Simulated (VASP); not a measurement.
A run of VASP 6.6.1 is set up as follows.

File INCAR:

```
  PREC = Accurate
  ENCUT = 600
  EDIFF = 1E-6
  ISMEAR = 0
  SIGMA = 0.2
  LREAL = False
  LASPH = True
  NELM = 120
  ALGO = Normal
  ISIF = 2
  LWAVE = False
  LCHARG = False
  GGA = PE
  NBANDS = 32
  GGA_COMPAT = False
```

KPOINTS

```
regular mesh
0
Gamma
  4 4 4
```

POSCAR

```
Ta3F2
1.0
    3.0385403476      1.7543020866      2.5091476626
   -3.0385403476      1.7543020866      2.5091476626
    0.0000000000     -3.5086041762      2.5091476606
Ta F
3 2
Direct
    0.5000000000      0.5000000000      0.0000000000
    0.0000000000      0.5000000000      0.5000000000
    0.5000000000      0.0000000000      0.5000000000
    0.0000000000      0.0000000000      0.0000000000
    0.5000000000      0.5000000000      0.5000000000
```

Potentials or basis: VASP PAW PBE potentials, release 64 (Ta_pv, F).

Launch:

```sh
$ cat potpaw_PBE.64/Ta_pv/POTCAR potpaw_PBE.64/F/POTCAR > POTCAR
$ mpirun -np 1 vasp_std > vasp.out
```

Q: Estimate the pressure.

A: 0.3 GPa.

Q: What does it give for the band gap on the k mesh?

A: Zero (an odd number of electrons rules out a gap without spin polarisation).

Stress tensor (GPa, compression positive):
```
 0.49  0.00  0.00
 0.00  0.49  0.00
 0.00  0.00 -0.14
```

Caveat: the k points lie up to 0.36 Å⁻¹ apart, too coarse for converged energies and pressures of a metal; spin-orbit coupling is left out, which moves the levels of the heavy elements.

Cost: the PBE single point behind this (5 atoms in its input) needed 53 s (wall time) on one MPI rank of Intel Xeon (Emerald Rapids). The host was shared with other jobs, which can slow a run.
